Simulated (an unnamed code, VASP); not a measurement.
**One calculation of Pt, two programs**

File INCAR:

```
PREC = Accurate
ENCUT = 600
EDIFF = 1E-6
ISMEAR = 0
SIGMA = 0.1
LREAL = False
LASPH = True
NELM = 100
ALGO = Fast
ISIF = 3
LWAVE = False
LCHARG = False
GGA = PS
IBRION = 2
NSW = 100
EDIFFG = -0.01
```

Contents of KPOINTS:

```
regular mesh
0
Gamma
  15 15 8
```

Contents of POSCAR:

```
Pt
1.0
    3.9952375091      0.0000000000      0.0000000000
   -1.9976187546      3.4599771770      0.0000000000
    0.0000000000      0.0000000000      6.6441421975
Pt
4
Direct
    0.3333333333      0.6666666667      0.4341032838
    0.6666666667      0.3333333333      0.9341032838
    0.6666666667      0.3333333333      0.5658967162
    0.3333333333      0.6666666667      0.0658967162
```

Input for the unnamed code:

```yaml
crystal:
  lattice:
    - [3.9952375091, 0.0, 0.0]
    - [-1.9976187546, 3.459977177, 0.0]
    - [0.0, 0.0, 6.6441421975]
  atoms:
    - { symbol: Pt, position: [0.3333333333, 0.6666666667, 0.4341032838] }
    - { symbol: Pt, position: [0.6666666667, 0.3333333333, 0.9341032838] }
    - { symbol: Pt, position: [0.6666666667, 0.3333333333, 0.5658967162] }
    - { symbol: Pt, position: [0.3333333333, 0.6666666667, 0.0658967162] }
basis:
  ecutwfc: 420
kpoints:
  mp_grid: { grid: [15, 15, 8] }
hamiltonian:
  xc: pbesol
scf:
  occupations: { method: gaussian, width: 0.1 }
output:
  forces: true
  stress: true
  eigenvalues: true
relax:
  adjacent_minimum: "off"
  f_tol: 0.01
  max_steps: 80
  cell: { stress_tol: 0.05 }
```

Alike in both runs: task relaxation of cell and atoms; functional PBEsol; k mesh 15 × 15 × 8; occupations gaussian, width 0.1 eV; no spin polarisation.

```csv
,VASP,unnamed code
version,VASP 6.6.1,unnamed code
potentials or method,"VASP PAW PBE potentials, release 64 (Pt)","scalar-relativistic, plane waves, PAW"
plane-wave cutoff (eV),600,420
valence electrons in the cell,40,72
```

|  | VASP | unnamed code | unnamed code less VASP |
| --- | --- | --- | --- |
| gap on the k mesh at the Fermi level, each at its own relaxed structure (eV) | none | none | - |
| relaxed volume (Å³/atom) | 22.90 | 15.62 | -7.284 |
| relaxed length of the cell vector where the two differ most in proportion (Å) | 6.636 | 9.838 | +3.2027 |

VASP's potentials were made for PBE, not for PBEsol. A gap of «none» marks a metal or a gap that the smearing closes. VASP's potentials hold 40 valence electrons a cell and the unnamed code's 72, so a difference there can come from the potentials and not from the codes.

Spin-orbit coupling is off throughout.
